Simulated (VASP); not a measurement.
Set up this calculation in VASP 6.6.1, as the native input.

```yaml
Task: relaxation of cell and atoms
Functional: PBEsol
Potentials_or_basis: VASP PAW PBE potentials, release 64 (P)
Cutoff: 500 eV
k_mesh: 8 × 8 × 8
Occupations: gaussian, width 0.1 eV
Spin: no spin polarisation
Dipole_correction: no
Further_INCAR_settings: ALGO = Normal; EDIFF = 1e-07; IBRION = 2; EDIFFG = -0.04; NSW = 90; ISIF = 3
```

The structure of P lies in POSCAR:

```
P
1.0
    2.4222762110      0.0000000000      0.0000000000
    0.0000000000      2.4222762110      0.0000000000
    0.0000000000      0.0000000000      2.4222762110
P
1
Direct
    0.0000000000      0.0000000000      0.0000000000
```

This isn't the form of P at room conditions, which is orthorhombic.

One way to write it, as run:

INCAR

```
SYSTEM = P
  PREC = Accurate
  ENCUT = 500
  EDIFF = 1E-7
  ISMEAR = 0
  SIGMA = 0.1
  LREAL = .False.
  LASPH = .True.
  NELM = 120
  ALGO = Normal
  ISIF = 3
  LWAVE = .False.
  LCHARG = .False.
  GGA = PS
  IBRION = 2
  NSW = 90
  EDIFFG = -0.04
  GGA_COMPAT = .False.
  NELMIN = 4
```

KPOINTS

```
Automatic mesh
0
Gamma
  8 8 8
  0 0 0
```

Potentials or basis: VASP PAW PBE potentials, release 64 (P).

Run with:

```sh
$ cat potpaw_PBE.64/P/POTCAR > POTCAR
$ mpirun -np 1 vasp_std > vasp.out
```

Results of the run:

```json
{
 "Pressure after relaxing": "-0.2 GPa",
 "Band gap on the k mesh": "zero (an odd number of electrons rules out a gap without spin polarisation)"
}
```

Caveat: the relaxation stopped at its first step, so nothing moved; the PAW data sets were made with another functional, which shifts forces and pressure a little.

It took 4.6 s on 1 thread of AMD EPYC 7R43 64-Core Processor (Zen 3) (shared host), peak memory 0.08 GiB.
